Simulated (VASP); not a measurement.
**BeB32N32 (a cell with a defect): single point with PBEsol**

The system is BeB32N32 (a cell with a defect).

```
B N Be
1.0
     7.21159    0.00000    0.00000
     0.00000    7.21159    0.00000
     0.00000    0.00000    7.21159
B N Be
32 32 1
Direct
  0.99903 0.99923 0.99774
  0.99571 0.00095 0.49439
  0.99737 0.49956 0.99626
  0.00069 0.49944 0.50004
  0.49938 0.99863 0.99712
  0.50168 0.99602 0.50007
  0.50080 0.50004 0.99923
  0.57029 0.44768 0.56459
  0.24779 0.24803 0.99743
  0.24362 0.24019 0.49901
  0.24873 0.75185 0.99468
  0.24653 0.75186 0.49449
  0.75068 0.24855 0.00059
  0.72185 0.27818 0.53502
  0.74938 0.75049 0.99886
  0.75009 0.74995 0.49874
  0.24695 0.99822 0.24549
  0.25021 0.99835 0.74770
  0.23491 0.51072 0.23377
  0.24886 0.50143 0.74835
  0.75252 0.00082 0.25142
  0.75068 0.99630 0.74881
  0.74916 0.50112 0.24554
  0.75666 0.50009 0.75515
  0.99620 0.24501 0.24880
  0.00231 0.24865 0.74892
  0.99614 0.75189 0.24712
  0.99981 0.75023 0.74751
  0.50111 0.24139 0.24134
  0.50397 0.24517 0.75238
  0.49684 0.75203 0.24579
  0.50031 0.74964 0.74804
  0.12500 0.12492 0.12179
  0.12472 0.12281 0.62378
  0.11762 0.62825 0.11595
  0.12585 0.62560 0.62258
  0.62560 0.12252 0.12273
  0.62278 0.11639 0.63021
  0.62397 0.62637 0.12327
  0.63397 0.62974 0.63235
  0.37179 0.37603 0.12258
  0.37437 0.37024 0.62670
  0.37412 0.87694 0.12008
  0.37453 0.87332 0.62232
  0.87503 0.37463 0.12392
  0.88550 0.37734 0.63005
  0.87334 0.87484 0.12259
  0.87564 0.87445 0.62299
  0.37477 0.12296 0.37292
  0.37400 0.12405 0.87570
  0.35792 0.63917 0.35681
  0.37520 0.62442 0.87261
  0.87950 0.12069 0.36926
  0.87558 0.12425 0.87376
  0.87401 0.62372 0.37365
  0.87693 0.62651 0.87671
  0.12547 0.37595 0.37207
  0.12611 0.37481 0.87366
  0.12229 0.87619 0.37241
  0.12489 0.87551 0.87161
  0.62204 0.37466 0.36343
  0.62630 0.37367 0.88134
  0.62427 0.87375 0.37381
  0.62480 0.87399 0.87434
  0.40170 0.43832 0.40238
```

- Program: VASP 6.6.1
- Task: single point
- Functional: PBEsol
- Potentials or basis: VASP PAW PBE potentials, release 64 (B, N, Be)
- Cutoff: 520 eV
- k mesh: 1 × 1 × 1
- Occupations: fermi-dirac, width 0.05 eV
- Spin: no spin polarisation

* Pressure: 10.8 GPa
* Largest force: 1.201 eV/Å
* Band gap on the k mesh: 2.24 eV

Forces on the atoms (eV/Å):
```
B    0.117  0.029  0.104
B    0.180 -0.041  0.171
B    0.150  0.038  0.156
B    0.204  0.114  0.025
B    0.116 -0.028  0.152
B    0.064 -0.096  0.053
B    0.054  0.082  0.194
B   -0.322  0.685  0.114
B   -0.097  0.049  0.132
B   -0.122  0.068  0.045
B   -0.004  0.088  0.099
B   -0.061  0.152  0.094
B    0.061  0.058  0.261
B    0.816 -0.784 -0.401
B    0.054  0.152  0.183
B    0.077  0.231  0.052
B   -0.002  0.018 -0.020
B   -0.056 -0.015  0.077
B   -0.037  0.009 -0.075
B   -0.160  0.050  0.099
B    0.015 -0.038 -0.094
B    0.055 -0.071  0.048
B    0.141  0.082 -0.177
B    0.042  0.027  0.117
B    0.134  0.079 -0.097
B    0.252  0.010  0.092
B    0.110  0.096 -0.025
B    0.165  0.140  0.061
B    0.033  0.016 -0.162
B   -0.037 -0.055  0.234
B    0.074  0.134 -0.060
B    0.033  0.233  0.093
N   -0.051 -0.048 -0.031
N   -0.079 -0.035 -0.069
N   -0.056 -0.008 -0.053
N   -0.023 -0.025 -0.048
N   -0.062 -0.049 -0.042
N   -0.152  0.218 -0.147
N   -0.049 -0.021 -0.001
N    0.075 -0.387 -0.008
N   -0.031 -0.035  0.093
N    0.226 -0.107 -0.102
N   -0.067 -0.069 -0.052
N   -0.058 -0.097 -0.052
N   -0.095 -0.084 -0.014
N   -0.450  0.080  0.031
N   -0.041 -0.058 -0.040
N   -0.055 -0.026 -0.073
N    0.018 -0.002  0.025
N   -0.007  0.048 -0.211
N   -0.014 -0.115 -0.035
N   -0.023 -0.087 -0.079
N   -0.245  0.154  0.020
N   -0.083 -0.020 -0.080
N   -0.096 -0.119 -0.004
N   -0.108 -0.058 -0.107
N    0.054 -0.056  0.002
N   -0.005 -0.081 -0.124
N   -0.080 -0.065 -0.065
N   -0.055 -0.059 -0.046
N   -0.049 -0.134  0.408
N    0.013 -0.001 -0.290
N   -0.057 -0.082 -0.053
N   -0.069 -0.041 -0.073
Be  -0.278 -0.043 -0.220
```

Stress tensor (GPa, compression positive):
```
11.01 -2.84  4.35
-2.84  9.46 -1.81
 4.35 -1.81 12.03
```

Levels at points of the mesh, in eV from the valence-band top:
```
           k point  band 127  band 128  band 129  band 130  band 131  band 132
(0.00, 0.00, 0.00)     -1.75     -1.48      0.00      2.24      2.55      3.20
```

Wall time 2.6 min on 1 thread of Intel(R) Xeon(R) Processor (Emerald Rapids), on a shared host, peak memory 0.39 GiB.

Caveat: the k points lie up to 0.87 Å⁻¹ apart; the PAW data sets were made with another functional, which shifts forces and pressure a little.
